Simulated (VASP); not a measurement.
Write the native input for VASP 6.6.1 that does the following.

```yaml
Task: relaxation of cell and atoms
Functional: PBE
Potentials_or_basis: VASP PAW PBE potentials, release 64 (Ho_3, O), 4f in core
Cutoff: 600 eV
k_mesh: 4 × 4 × 3
Occupations: gaussian, width 0.2 eV
Spin: no spin polarisation
Dipole_correction: no
Further_INCAR_settings: ALGO = Normal; EDIFF = 1e-07; IBRION = 2; EDIFFG = -0.08; NSW = 36; ISIF = 3
```

The structure of Ho2O lies in POSCAR:

```
Ho2O
1.0
    3.4926065800     -2.6523708500      0.0000000000
    3.4926065800      2.6523708500      0.0000000000
    0.0000000000      0.0000000000      6.7705492300
Ho O
4 2
Direct
    0.1826408800      0.1826408800      0.0000000000
    0.8173591200      0.8173591200      0.5000000000
    0.8173591200      0.8173591200      0.0000000000
    0.1826408800      0.1826408800      0.5000000000
    0.8619766600      0.1380233400      0.2500000000
    0.1380233400      0.8619766600      0.7500000000
```

The cell was generated, and may not be a known phase.

These files were run (other wordings do the same):

INCAR

```
SYSTEM = Ho2O
  ALGO = Normal
  EDIFF = 1E-7
  EDIFFG = -0.08
  ENCUT = 600
  GGA = PE
  GGA_COMPAT = .False.
  IBRION = 2
  ISIF = 3
  ISMEAR = 0
  LASPH = .True.
  LCHARG = .False.
  LMAXMIX = 6
  LREAL = .False.
  LWAVE = .False.
  NELM = 200
  NELMIN = 4
  NSW = 36
  PREC = Accurate
  SIGMA = 0.2
```

KPOINTS

```
k-points
0
Gamma
  4 4 3
  0 0 0
```

Potentials or basis: VASP PAW PBE potentials, release 64 (Ho_3, O), 4f in core.

Launch:

```console
$ cat potpaw_PBE.64/Ho_3/POTCAR potpaw_PBE.64/O/POTCAR > POTCAR
$ mpirun -np 1 vasp_std > vasp.out
```

Results of the run:

- Relaxed volume: 26.26 Å³/atom
- Relaxed cell: a = 5.008 Å, b = 5.008 Å, c = 6.282 Å, α = 90.00°, β = 90.00°, γ = 88.76°
- Space group after relaxing (to 0.1 Å): Cmcm (No. 63)
- Energy gained by relaxing: 819.0 meV/atom
- Ionic steps: 14
- Pressure after relaxing: 0.0 GPa
- Largest force after relaxing: 0.079 eV/Å
- Band gap on the k mesh: zero (bands 24 and 25 overlap by 0.37 eV)

Caveat: the k points lie up to 0.33 Å⁻¹ apart in the final cell; the volume moved by over 15 % at a fixed basis, so the end points are rough; spin-orbit coupling is left out, which moves the levels of the heavy elements; the 4f electrons are frozen in the core, so they carry no moment and show no levels; the run has no spin polarisation; the relaxation stopped at a loose force limit of 0.08 eV/Å, so its end isn't a converged minimum.

It took 15 min on 1 thread of Intel(R) Xeon(R) Platinum 8124M CPU @ 3.00GHz (Skylake/Cascade Lake) (shared host), peak memory 0.29 GiB.
